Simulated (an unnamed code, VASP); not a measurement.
## Two plane-wave programs on BaO

```
Ba O
1.0
     0.00000    2.71283    2.71283
     2.71283    0.00000    2.71283
     2.71283    2.71283    0.00000
Ba O
1 1
Direct
  0.00000 0.00000 0.00000
  0.50000 0.50000 0.50000
```

Change from the starting cell: volume scaled by 0.96, PAW files.

Alike in both runs: task electric field gradients; functional LDA; k mesh 8 × 8 × 8; occupations fermi-dirac, width 0.02 eV; no spin polarisation.

```csv
,VASP,unnamed code
version,VASP 6.6.1,unnamed code
potentials or method,"VASP PAW LDA potentials, release 64 (Ba_sv, O)","PAW with the unnamed code's default frozen-core files, scalar-relativistic"
plane-wave cutoff (eV),520,420
valence electrons in the cell,16,16
```

```tsv
	VASP	unnamed code	unnamed code less VASP
gap on the k mesh at the Fermi level (eV)	1.58	1.67	+0.089
pressure (GPa)	2.7	0.4	-2.34
```

LDA's correlation is that of Perdew and Zunger in VASP and of Perdew and Wang (1992) in the unnamed code.

Neither program's run includes spin-orbit coupling.

How long it took:

- unnamed code: 3 s of wall time on 1 thread of an Intel Xeon Platinum 8488C (Sapphire Rapids), started by `dft run input.yaml --threads 1 --pin off --max-ram 3072MiB --backend cpu --events-out ev --progress --plain --runs-dir out`.

Each run was timed once on a host shared with other jobs, which can slow it. A run may also have computed things that aren't shown. The unnamed code was a development build.
